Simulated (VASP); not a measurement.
# S (I4/mmm) in VASP: single point with PBE

Aim: the single point of S with PBE.

All numbers are computed with VASP 6.6.1; they aren't measurements. Logs are shortened: lines on timing, memory, paths and dates and some standing lists are left out, and cuts for length are marked.

### 1 The cell of the first run

Symmetry: I4/mmm, No. 139, tetragonal system. Conventional cell: a = 2.765 Å, b = 2.765 Å, c = 4.147 Å, α = 90.00°, β = 90.00°, γ = 90.00°. Within 3.6 Å of S (site symmetry 4/mmm) lie 12 S at 2.77 to 2.85 Å.

### 2 Single point, PBE (z stretched by +4 % at fixed volume)

Contents of INCAR:

```
PREC     = Accurate       # precision mode
ENCUT    = 520            # plane-wave cutoff, eV
EDIFF    = 1E-6           # SCF threshold, eV
ISMEAR   = -1             # smearing method
SIGMA    = 0.03           # smearing width, eV
LREAL    = F              # projectors in reciprocal space
LASPH    = T              # aspherical terms in the spheres
NELM     = 60             # most SCF steps
ALGO     = Normal         # electronic algorithm
ISIF     = 2              # what is computed and relaxed
LWAVE    = F              # write WAVECAR
LCHARG   = F              # write CHGCAR
GGA      = PE             # functional
NBANDS   = 9              # bands
```

Contents of KPOINTS:

```
Automatic mesh
0
Gamma
  16 16 16
```

Contents of POSCAR:

```
S
1.0
    0.0000000000      1.9552371800      2.0737168471
    1.9552371800      0.0000000000      2.0737168471
    1.9552371800      1.9552371800      0.0000000000
S
1
Direct
    0.0000000000      0.0000000000      0.0000000000
```

Potentials or basis: VASP PAW PBE potentials, release 64 (S).

Command:

```
$ cat potpaw_PBE.64/S/POTCAR > POTCAR
$ mpirun -np 1 vasp_std > vasp.out
```

OUTCAR:

```text
PREC = Accurate
   ENCUT = 520
   EDIFF = 1E-6
   ISMEAR = -1
   LREAL = F
   LASPH = T
   NELM = 60
   ISIF = 2
   GGA = PE

 ion  position               nearest neighbor table
   1  0.000  0.000  0.000-

  LATTYP: Found a body centered tetragonal cell.
 ALAT       =     2.7651229376
 C/A-ratio  =     1.4999093305

  Lattice vectors:

 A1 = (  -1.9552371800,   0.0000000000,   2.0737168471)
 A2 = (   1.9552371800,   0.0000000000,   2.0737168471)
 A3 = (   0.0000000000,   1.9552371800,  -2.0737168471)

Analysis of symmetry for initial positions (statically):
=====================================================================
 Subroutine PRICEL returns:
 Original cell was already a primitive cell.

 Routine SETGRP: Setting up the symmetry group for a
 body centered tetragonal supercell.

 Subroutine GETGRP returns: Found 16 space group operations
 (whereof 16 operations were pure point group operations)
 out of a pool of 16 trial point group operations.

The static configuration has the point symmetry D_4h.

Analysis of symmetry for dynamics (positions and initial velocities):
=====================================================================
 Subroutine PRICEL returns:
 Original cell was already a primitive cell.

 Routine SETGRP: Setting up the symmetry group for a
 body centered tetragonal supercell.

 Subroutine GETGRP returns: Found 16 space group operations
 (whereof 16 operations were pure point group operations)
 out of a pool of 16 trial point group operations.

The dynamic configuration has the point symmetry D_4h.

 Subroutine INISYM returns: Found 16 space group operations
 (whereof 16 operations are pure point group operations),
 and found     1 'primitive' translations

----------------------------------------------------------------------------------------

                                     Primitive cell

  volume of cell :      15.8554

  direct lattice vectors                    reciprocal lattice vectors
     0.000000000  1.955237180  2.073716847    -0.255723451  0.255723451  0.241112957
     1.955237180  0.000000000  2.073716847     0.255723451 -0.255723451  0.241112957
     1.955237180  1.955237180  0.000000000     0.255723451  0.255723451 -0.241112957

  length of vectors
     2.850132276  2.850132276  2.765122938     0.434654374  0.434654374  0.434654374

  position of ions in fractional coordinates (direct lattice)
     0.000000000  0.000000000  0.000000000

  ion indices of the primitive-cell ions
   primitive index   ion index
                 1           1

----------------------------------------------------------------------------------------

 KPOINTS: Automatic mesh

Automatic generation of k-mesh.
 Grid dimensions read from file:
 generate k-points for:   16   16   16

 Generating k-lattice:

  Cartesian coordinates                     Fractional coordinates (reciprocal lattice)
    -0.015982716  0.015982716  0.015069560     0.062500000  0.000000000  0.000000000
     0.015982716 -0.015982716  0.015069560     0.000000000  0.062500000  0.000000000
     0.015982716  0.015982716 -0.015069560     0.000000000  0.000000000  0.062500000

  Length of vectors
     0.027165898  0.027165898  0.027165898

  Shift w.r.t. Gamma in fractional coordinates (k-lattice)
     0.000000000  0.000000000  0.000000000

 Subroutine IBZKPT returns following result:
 ===========================================

 Found    349 irreducible k-points:

 Following reciprocal coordinates:
            Coordinates               Weight
  0.000000  0.000000  0.000000      1.000000
  0.062500 -0.000000  0.000000      8.000000
  0.125000 -0.000000  0.000000      8.000000
  0.187500 -0.000000  0.000000      8.000000
  0.250000 -0.000000  0.000000      8.000000
  0.312500 -0.000000  0.000000      8.000000
[... 16 lines left out ...]
 -0.125000  0.062500  0.000000      8.000000
 -0.062500  0.062500  0.000000      4.000000
 [... further k-points ...]
   k-points           NKPTS =    349   k-points in BZ     NKDIM =    349   number of bands    NBANDS=      9
   number of dos      NEDOS =    301   number of ions     NIONS =      1
   total plane-waves  NPLWV =  13824
   dimension x,y,z NGX =    24 NGY =   24 NGZ =   24
   dimension x,y,z NGXF=    48 NGYF=   48 NGZF=   48
   ions per type =               1
   NGX,Y,Z   is equivalent  to a cutoff of  14.00, 14.00, 14.43 a.u.
   NGXF,Y,Z  is equivalent  to a cutoff of  28.00, 28.00, 28.86 a.u.
 SYSTEM =  unknown system
   PREC   = accura    normal or accurate (medium, high low for compatibility)
   ISTART =      0    job   : 0-new  1-cont  2-samecut
   ICHARG =      2    charge: 1-file 2-atom 10-const
   ISPIN  =      1    spin polarized calculation?
   LNONCOLLINEAR =      F non collinear calculations
   LSORBIT =      F    spin-orbit coupling
   LASPH  =      T    aspherical Exc in radial PAW
   ENCUT  =  520.0 eV  38.22 Ry    6.18 a.u.   5.30  5.30  5.14*2*pi/ulx,y,z
   NELM   =     60;   NELMIN=  2; NELMDL= -5     # of ELM steps
   EDIFF  = 0.1E-05   stopping-criterion for ELM
   LREAL  =      F    real-space projection
   EDIFFG = 0.1E-04   stopping-criterion for IOM
   NSW    =      0    number of steps for IOM
   IBRION =     -1    ionic relax: 0-MD 1-quasi-New 2-CG
   NFREE  =      0    steps in history (QN), initial steepest desc. (CG)
   ISIF   =      2    stress and relaxation
   ISYM   =      2    0-nonsym 1-usesym 2-fastsym
   POTIM  = 0.5000    time-step for ionic-motion
   TEBEG  =    0.0;   TEEND  =   0.0 temperature during run
   PSTRESS=    0.0 pullay stress
   NELECT =       6.0000    total number of electrons
   NUPDOWN=      -1.0000    fix difference up-down
   EMIN   =  10.00;   EMAX   =-10.00  energy-range for DOS
   EFERMI =   0.00;   METHOD = LEGACY
   ISMEAR =    -1;   SIGMA  =   0.03  broadening in eV -4-tet -1-fermi 0-gaus
   EFERMI_NEDOS =   21; number of points for ismear=-14 and -15
   IALGO  =     38    algorithm
   IMIX   =      4    mixing-type and parameters
     AMIX     =   0.40;   BMIX     =  1.00
     AMIX_MAG =   1.60;   BMIX_MAG =  1.00
  volume/ion in A,a.u.               =      15.86       107.00
  Fermi-wavevector in a.u.,A,eV,Ry     =   1.184129  2.237680 19.077575  1.402162
  Thomas-Fermi vector in A             =   2.320350
   LORBIT       =      0    0 simple, 1 ext, 2 COOP (PROOUT), +10 PAW based schemes
   GGA     = PE    functional components
   LHFCALC =     F    Hartree Fock is set to
   AEXX    =    0.0000 exact exchange contribution
   IVDW    =     0    specifies the selected vdW correction
   LEPSILON=     F    determine dielectric tensor
   LRPA    =     F    only Hartree local field effects (RPA)
 non-spin polarized calculation
  energy-cutoff  :      520.00
  volume of cell :       15.86
 maximum number of plane-waves:       443
 NGX is ok and might be reduce to    24
   NGX = 11   NGY = 11   NGZ = 11

 number of electron       5.9999999 magnetization

 Free energy of the ion-electron system (eV)
  ---------------------------------------------------
  ext. energy  EPLUGINS =         0.00000000
  ---------------------------------------------------
  free energy    TOTEN  =        -2.84336739 eV

  energy without entropy =       -2.84087412  energy(sigma->0) =       -2.84212075

 E-fermi :   7.4514     XC(G=0): -11.1686

 val. band max:        7.4510511243   @ k =  -0.1875   0.1875   0.1250
 cond. band min:       7.4522382323   @ k =   0.3125   0.0625   0.2500
 fundamental gap:      0.0011871080
 Fermi energy:         7.4514149597

 k-point     1 :       0.0000    0.0000    0.0000
  band No.  band energies     occupation
      1      -9.2746      2.00000
      2      10.5374      0.00000
      3      10.6406      0.00000
      4      10.6406      0.00000
      5      19.0365      0.00000
      6      19.8538      0.00000
      7      19.8538      0.00000
      8      21.7792      0.00000
      9      23.7774      0.00000

 k-point     2 :       0.0625   -0.0000    0.0000
  band No.  band energies     occupation
      1      -9.1822      2.00000
      2      10.0827      0.00000
      3      10.4809      0.00000
      4      10.5913      0.00000
      5      19.1241      0.00000
      6      19.7344      0.00000
      7      20.0111      0.00000
      8      22.0906      0.00000
      9      23.5513      0.00000

 k-point     3 :       0.1250   -0.0000    0.0000
  band No.  band energies     occupation
      1      -8.9067      2.00000
      2       8.7554      0.00000
      3      10.2368      0.00000
      4      10.4597      0.00000
      5      18.8731      0.00000
      6      19.8152      0.00000
      7      20.4153      0.00000
      8      22.9751      0.00000
      9      23.1921      0.00000

 k-point     4 :       0.1875   -0.0000    0.0000
  band No.  band energies     occupation
      1      -8.4544      2.00000
      2       7.0241      2.00000
      3       9.9170      0.00000
      4      10.2836      0.00000
      5      18.2874      0.00000
      6      19.9069      0.00000
      7      20.8056      0.00000
      8      23.3112      0.00000
      9      24.1666      0.00000
[... 205 lines left out ...]
 k-point    22 :      -0.1875    0.0625    0.0000
  band No.  band energies     occupation
      1      -8.1585      2.00000
      2       6.2974      2.00000
      3       9.1408      0.00000
      4      10.4761      0.00000
      5      18.2225      0.00000
      6      20.2182      0.00000
      7      20.7852      0.00000
      8      23.1953      0.00000
      9      23.2099      0.00000

 k-point    23 :      -0.1250    0.0625    0.0000
  band No.  band energies     occupation
      1      -8.6749      2.00000
      2       8.0231      0.00000
      3       9.5702      0.00000
      4      10.6106      0.00000
      5      18.7028      0.00000
      6      20.1484      0.00000
      7      20.4927      0.00000
      8      22.7902      0.00000
      9      23.6284      0.00000

 k-point    24 :      -0.0625    0.0625    0.0000
  band No.  band energies     occupation
      1      -9.0189      2.00000
      2       9.3992      0.00000
      3      10.0438      0.00000
      4      10.6564      0.00000
      5      19.1799      0.00000
      6      19.7318      0.00000
      7      20.1201      0.00000
      8      22.4563      0.00000
      9      24.0192      0.00000

 [... further k-points ...]

------------------------ aborting loop because EDIFF is reached ----------------------------------------

  FORCE on cell =-STRESS in cart. coord.  units (eV):
  Direction    XX          YY          ZZ          XY          YZ          ZX
  --------------------------------------------------------------------------------------
  -------------------------------------------------------------------------------------
  Total       -0.1563177     -0.1563177      0.2686357      0.0000000     -0.0000000     -0.0000000
  in kB      -15.7957592    -15.7957592     27.1453799      0.0000000     -0.0000000     -0.0000000
  external PRESSURE =      -1.4820462 kB  Pullay stress =       0.0000000 kB

 VOLUME and BASIS-vectors are now :
 -----------------------------------------------------------------------------
  energy-cutoff  :      520.00
  volume of cell :       15.86
      direct lattice vectors                 reciprocal lattice vectors
     0.000000000  1.955237180  2.073716847    -0.255723451  0.255723451  0.241112957
     1.955237180  0.000000000  2.073716847     0.255723451 -0.255723451  0.241112957
     1.955237180  1.955237180  0.000000000     0.255723451  0.255723451 -0.241112957

 POSITION                                       TOTAL-FORCE (eV/Angst)
 -----------------------------------------------------------------------------------
      0.00000      0.00000      0.00000         0.000000     -0.000000      0.000000
 -----------------------------------------------------------------------------------
    total drift:                               -0.000000      0.000000      0.000000

  FREE ENERGIE OF THE ION-ELECTRON SYSTEM (eV)
  ---------------------------------------------------
  free  energy   TOTEN  =        -2.8433673855 eV

  energy  without entropy=       -2.8408741191  energy(sigma->0) =       -2.84212075
```

Run time: 59 s. Hardware: 1 thread of AMD EPYC 7R13, shared host; peak memory 0.13 GiB.

Results:

- Free energy: -2.8434 eV
- Pressure: -0.1 GPa
- Band gap on the k mesh: zero (bands 3 and 4 overlap by 5.84 eV)

Levels at points of the mesh, in eV from the Fermi level:
```
           k point  band 1  band 2  band 3  band 4  band 5  band 6
(0.00, 0.00, 0.00)  -16.73    3.09    3.19    3.19   11.59   12.40
(0.50, 0.00, 0.00)  -12.63   -7.42    1.44    2.28    9.16   11.04
(0.50, 0.50, 0.00)  -11.52   -6.71   -0.34   -0.34    5.97    6.20
(0.50, 0.00, 0.50)  -10.74   -6.27   -1.38   -0.79    5.10    5.76
```
